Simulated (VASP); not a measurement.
# Ru2Rh (Fd-3m) in VASP: single point with r2SCAN

Aim: the single point of Ru2Rh with r2SCAN.

Program: VASP 6.6.1. These are calculated values, not measurements. Logs are shortened: lines on timing, memory, paths and dates and some standing lists are left out, and cuts for length are marked.

## (1) The cell of the first run

Symmetry: Fd-3m, No. 227, cubic system. Conventional cell: a = 6.672 Å, b = 6.672 Å, c = 6.672 Å, α = 90.00°, β = 90.00°, γ = 90.00°. Ru (site symmetry -3m) has 6 Ru at 2.36 Å and 6 Rh at 2.77 Å within 3.1 Å. Within 3.6 Å of Rh (site symmetry -43m) lie 12 Ru at 2.77 Å and 4 Rh at 2.89 Å.

## (2) Single point, r2SCAN

POSCAR reads:

```
Ru2Rh
1.0
    0.0000000000      3.3359010000      3.3359010000
    3.3359010000      0.0000000000      3.3359010000
    3.3359010000      3.3359010000      0.0000000000
Ru Rh
4 2
Direct
    0.6250000000      0.6250000000      0.6250000000
    0.1250000000      0.6250000000      0.6250000000
    0.6250000000      0.6250000000      0.1250000000
    0.6250000000      0.1250000000      0.6250000000
    0.0000000000      0.0000000000      0.0000000000
    0.2500000000      0.2500000000      0.2500000000
```

INCAR.step1 reads:

```
SYSTEM = Ru2Rh
PREC = Accurate ; ENCUT = 550
ISMEAR = 1 ; SIGMA = 0.114
LREAL = .False. ; LASPH = .True.
NELM = 120 ; NBANDS = 52
GGA = PE ; ALGO = Normal
EDIFF = 1E-5 ; LWAVE = .True.
LCHARG = .False. ; GGA_COMPAT = .False.
```

INCAR.step2 reads:

```
SYSTEM = Ru2Rh
PREC = Accurate ; ENCUT = 550
EDIFF = 1E-6 ; ISMEAR = 1
SIGMA = 0.114 ; LREAL = .False.
LASPH = .True. ; NELM = 120
ALGO = Normal ; ISIF = 2
LWAVE = .False. ; LCHARG = .True.
METAGGA = R2SCAN ; LMIXTAU = .True.
LELF = .True. ; LVHAR = .True.
NBANDS = 52 ; ISTART = 1
GGA_COMPAT = .False.
```

KPOINTS reads:

```
regular mesh
0
Gamma
  7 7 7
  0 0 0
```

Potentials or basis: VASP PAW PBE potentials, release 64 (Ru_pv, Rh_pv).

Launch:

```sh
$ cat potpaw_PBE.64/Ru_pv/POTCAR potpaw_PBE.64/Rh_pv/POTCAR > POTCAR
$ cp INCAR.step1 INCAR
$ mpirun -np 1 vasp_std > vasp.out
$ cp INCAR.step2 INCAR
$ mpirun -np 1 vasp_std > vasp.out
```

OUTCAR:

```text
SYSTEM = Ru2Rh
   PREC = Accurate
   ENCUT = 550
   EDIFF = 1E-6
   ISMEAR = 1
   LREAL = .False.
   LASPH = .True.
   NELM = 120
   ISIF = 2
   METAGGA = R2SCAN
   ISTART = 1

 ion  position               nearest neighbor table
   1  0.625  0.625  0.625-   2 2.36   3 2.36   4 2.36   3 2.36   4 2.36   2 2.36   6 2.77   5 2.77
                             6 2.77   5 2.77   6 2.77   5 2.77
   2  0.125  0.625  0.625-   1 2.36   3 2.36   4 2.36   1 2.36   3 2.36   4 2.36   5 2.77   6 2.77
                             5 2.77   5 2.77   6 2.77   6 2.77
   3  0.625  0.625  0.125-   1 2.36   1 2.36   2 2.36   4 2.36   4 2.36   2 2.36   6 2.77   5 2.77
                             6 2.77   5 2.77   6 2.77   5 2.77
   4  0.625  0.125  0.625-   1 2.36   3 2.36   1 2.36   2 2.36   3 2.36   2 2.36   5 2.77   6 2.77
                             5 2.77   6 2.77   6 2.77   5 2.77
   5  0.000  0.000  0.000-   1 2.77   3 2.77   4 2.77   1 2.77   2 2.77   3 2.77   1 2.77   2 2.77
                             4 2.77   2 2.77   3 2.77   4 2.77   6 2.89   6 2.89   6 2.89   6 2.89
   6  0.250  0.250  0.250-   2 2.77   3 2.77   4 2.77   1 2.77   2 2.77   4 2.77   1 2.77   2 2.77
                             3 2.77   1 2.77   3 2.77   4 2.77   5 2.89   5 2.89   5 2.89   5 2.89

  LATTYP: Found a face centered cubic cell.
 ALAT       =     6.6718020000

  Lattice vectors:

 A1 = (   0.0000000000,   3.3359010000,   3.3359010000)
 A2 = (   3.3359010000,   0.0000000000,   3.3359010000)
 A3 = (   3.3359010000,   3.3359010000,   0.0000000000)

Analysis of symmetry for initial positions (statically):
=====================================================================
 Subroutine PRICEL returns:
 Original cell was already a primitive cell.

 Routine SETGRP: Setting up the symmetry group for a
 face centered cubic supercell.

 Subroutine GETGRP returns: Found 48 space group operations
 (whereof 24 operations were pure point group operations)
 out of a pool of 48 trial point group operations.

The static configuration has the point symmetry T_d .
 The point group associated with its full space group is O_h .

Analysis of symmetry for dynamics (positions and initial velocities):
=====================================================================
 Subroutine PRICEL returns:
 Original cell was already a primitive cell.

 Routine SETGRP: Setting up the symmetry group for a
 face centered cubic supercell.

 Subroutine GETGRP returns: Found 48 space group operations
 (whereof 24 operations were pure point group operations)
 out of a pool of 48 trial point group operations.

The dynamic configuration has the point symmetry T_d .
 The point group associated with its full space group is O_h .

 Subroutine INISYM returns: Found 48 space group operations
 (whereof 24 operations are pure point group operations),
 and found     1 'primitive' translations

----------------------------------------------------------------------------------------

                                     Primitive cell

  volume of cell :      74.2454

  direct lattice vectors                    reciprocal lattice vectors
     0.000000000  3.335901000  3.335901000    -0.149884544  0.149884544  0.149884544
     3.335901000  0.000000000  3.335901000     0.149884544 -0.149884544  0.149884544
     3.335901000  3.335901000  0.000000000     0.149884544  0.149884544 -0.149884544

  length of vectors
     4.717676437  4.717676437  4.717676437     0.259607645  0.259607645  0.259607645

  position of ions in fractional coordinates (direct lattice)
     0.625000000  0.625000000  0.625000000
     0.125000000  0.625000000  0.625000000
     0.625000000  0.625000000  0.125000000
     0.625000000  0.125000000  0.625000000
     0.000000000  0.000000000  0.000000000
     0.250000000  0.250000000  0.250000000

  ion indices of the primitive-cell ions
   primitive index   ion index
                 1           1
                 2           2
                 3           3
                 4           4
                 5           5
                 6           6

----------------------------------------------------------------------------------------

 KPOINTS: regular mesh

Automatic generation of k-mesh.
 Grid dimensions read from file:
 generate k-points for:    7    7    7

 Generating k-lattice:

  Cartesian coordinates                     Fractional coordinates (reciprocal lattice)
    -0.021412078  0.021412078  0.021412078     0.142857143  0.000000000  0.000000000
     0.021412078 -0.021412078  0.021412078     0.000000000  0.142857143  0.000000000
     0.021412078  0.021412078 -0.021412078     0.000000000  0.000000000  0.142857143

  Length of vectors
     0.037086806  0.037086806  0.037086806

  Shift w.r.t. Gamma in fractional coordinates (k-lattice)
     0.000000000  0.000000000  0.000000000

 Subroutine IBZKPT returns following result:
 ===========================================

 Found     20 irreducible k-points:

 Following reciprocal coordinates:
            Coordinates               Weight
  0.000000  0.000000  0.000000      1.000000
  0.142857  0.000000  0.000000      8.000000
  0.285714  0.000000  0.000000      8.000000
  0.428571  0.000000  0.000000      8.000000
  0.142857  0.142857  0.000000      6.000000
  0.285714  0.142857  0.000000     24.000000
[... 12 lines left out ...]
 -0.428571  0.428571  0.142857     24.000000
 -0.285714  0.428571  0.142857     24.000000
   k-points           NKPTS =     20   k-points in BZ     NKDIM =     20   number of bands    NBANDS=     52
   number of dos      NEDOS =    301   number of ions     NIONS =      6
   total plane-waves  NPLWV =  46656
   dimension x,y,z NGX =    36 NGY =   36 NGZ =   36
   dimension x,y,z NGXF=    72 NGYF=   72 NGZF=   72
   ions per type =               4   2
   NGX,Y,Z   is equivalent  to a cutoff of  12.69, 12.69, 12.69 a.u.
   NGXF,Y,Z  is equivalent  to a cutoff of  25.37, 25.37, 25.37 a.u.
 SYSTEM =  Ru2Rh
   PREC   = accura    normal or accurate (medium, high low for compatibility)
   ISTART =      1    job   : 0-new  1-cont  2-samecut
   ICHARG =      0    charge: 1-file 2-atom 10-const
   ISPIN  =      1    spin polarized calculation?
   LNONCOLLINEAR =      F non collinear calculations
   LSORBIT =      F    spin-orbit coupling
   LASPH  =      T    aspherical Exc in radial PAW
   ENCUT  =  550.0 eV  40.42 Ry    6.36 a.u.   9.02  9.02  9.02*2*pi/ulx,y,z
   NELM   =    120;   NELMIN=  2; NELMDL=  0     # of ELM steps
   EDIFF  = 0.1E-05   stopping-criterion for ELM
   LREAL  =      F    real-space projection
   EDIFFG = 0.1E-04   stopping-criterion for IOM
   NSW    =      0    number of steps for IOM
   IBRION =     -1    ionic relax: 0-MD 1-quasi-New 2-CG
   NFREE  =      0    steps in history (QN), initial steepest desc. (CG)
   ISIF   =      2    stress and relaxation
   ISYM   =      2    0-nonsym 1-usesym 2-fastsym
   POTIM  = 0.5000    time-step for ionic-motion
   TEBEG  =    0.0;   TEEND  =   0.0 temperature during run
   PSTRESS=    0.0 pullay stress
   NELECT =      86.0000    total number of electrons
   NUPDOWN=      -1.0000    fix difference up-down
   EMIN   =  10.00;   EMAX   =-10.00  energy-range for DOS
   EFERMI =   0.00;   METHOD = LEGACY
   ISMEAR =     1;   SIGMA  =   0.11  broadening in eV -4-tet -1-fermi 0-gaus
   EFERMI_NEDOS =   21; number of points for ismear=-14 and -15
   IALGO  =     38    algorithm
   IMIX   =      4    mixing-type and parameters
     AMIX     =   0.40;   BMIX     =  1.00
     AMIX_MAG =   1.60;   BMIX_MAG =  1.00
  volume/ion in A,a.u.               =      12.37        83.51
  Fermi-wavevector in a.u.,A,eV,Ry     =   1.719298  3.249002 40.218627  2.955986
  Thomas-Fermi vector in A             =   2.795950
   LORBIT       =      0    0 simple, 1 ext, 2 COOP (PROOUT), +10 PAW based schemes
   METAGGA = R2SCAN    functional components
   LHFCALC =     F    Hartree Fock is set to
   AEXX    =    0.0000 exact exchange contribution
   IVDW    =     0    specifies the selected vdW correction
   LEPSILON=     F    determine dielectric tensor
   LRPA    =     F    only Hartree local field effects (RPA)
 non-spin polarized calculation
 Methfessel and Paxton  Order N= 1 SIGMA  =   0.11
  energy-cutoff  :      550.00
  volume of cell :       74.25
 maximum number of plane-waves:      2186
   NGX = 17   NGY = 17   NGZ = 17

 number of electron      85.9999973 magnetization

 Free energy of the ion-electron system (eV)
  ---------------------------------------------------
  ext. energy  EPLUGINS =         0.00000000
  ---------------------------------------------------
  free energy    TOTEN  =      -144.06027302 eV

  energy without entropy =     -144.05834487  energy(sigma->0) =     -144.05963030

 E-fermi :  14.4485     XC(G=0): -15.9649

 val. band max:       14.4394308901   @ k =   0.4286   0.2857   0.1429
 cond. band min:      14.4530209725   @ k =   0.2857   0.1429   0.0000
 fundamental gap:      0.0135900824
 Fermi energy:        14.4485069938

 k-point     1 :       0.0000    0.0000    0.0000
  band No.  band energies     occupation
      1     -33.7895      2.00000
      2     -33.7895      2.00000
      3     -33.7895      2.00000
      4     -33.7073      2.00000
      5     -33.7073      2.00000
      6     -33.7073      2.00000
[... 44 lines left out ...]
     51      19.9386      0.00000
     52      19.9386      0.00000

 k-point     2 :       0.1429    0.0000    0.0000
  band No.  band energies     occupation
      1     -33.7969      2.00000
      2     -33.7962      2.00000
      3     -33.7962      2.00000
      4     -33.7010      2.00000
      5     -33.7010      2.00000
      6     -33.6961      2.00000
[... 44 lines left out ...]
     51      19.0292      0.00000
     52      20.4319      0.00000
[... 933 lines left out ...]
     51      17.8647      0.00000
     52      17.9851      0.00000

 k-point    20 :      -0.2857    0.4286    0.1429
  band No.  band energies     occupation
      1     -33.8244      2.00000
      2     -33.8192      2.00000
      3     -33.7604      2.00000
      4     -33.7355      2.00000
      5     -33.6668      2.00000
      6     -33.6626      2.00000
[... 44 lines left out ...]
     51      16.6732     -0.00000
     52      18.0421      0.00000

------------------------ aborting loop because EDIFF is reached ----------------------------------------

  FORCE on cell =-STRESS in cart. coord.  units (eV):
  Direction    XX          YY          ZZ          XY          YZ          ZX
  --------------------------------------------------------------------------------------
  -------------------------------------------------------------------------------------
  Total       30.1234058     30.1234058     30.1234058      0.0000000      0.0000000     -0.0000000
  in kB      650.0476595    650.0476595    650.0476595      0.0000000      0.0000000     -0.0000000
  external PRESSURE =     650.0476595 kB  Pullay stress =       0.0000000 kB

 VOLUME and BASIS-vectors are now :
 -----------------------------------------------------------------------------
  energy-cutoff  :      550.00
  volume of cell :       74.25
      direct lattice vectors                 reciprocal lattice vectors
     0.000000000  3.335901000  3.335901000    -0.149884544  0.149884544  0.149884544
     3.335901000  0.000000000  3.335901000     0.149884544 -0.149884544  0.149884544
     3.335901000  3.335901000  0.000000000     0.149884544  0.149884544 -0.149884544

 POSITION                                       TOTAL-FORCE (eV/Angst)
 -----------------------------------------------------------------------------------
      4.16988      4.16988      4.16988        -0.000000      0.000000      0.000000
      4.16988      2.50193      2.50193        -0.000000      0.000000      0.000000
      2.50193      2.50193      4.16988        -0.000000      0.000000      0.000000
      2.50193      4.16988      2.50193        -0.000000      0.000000      0.000000
      0.00000      0.00000      0.00000         0.000000     -0.000000     -0.000000
      1.66795      1.66795      1.66795         0.000000     -0.000000      0.000000
 -----------------------------------------------------------------------------------
    total drift:                                0.000000      0.000000      0.000000

  FREE ENERGIE OF THE ION-ELECTRON SYSTEM (eV)
  ---------------------------------------------------
  free  energy   TOTEN  =      -144.0602730213 eV

  energy  without entropy=     -144.0583448719  energy(sigma->0) =     -144.05963030
```

Wall time 5.2 min (1 thread of Intel Xeon (Emerald Rapids), shared host); peak memory 0.25 GiB.

Results:

| Property | Result |
| --- | --- |
| Free energy | -144.0603 eV |
| Pressure | 65.0 GPa |
| Band gap on the k mesh | zero (bands 43 and 44 overlap by 1.17 eV) |

Caveat: the cell stands under pressure; the PAW data sets were made with another functional, which shifts forces and pressure a little.
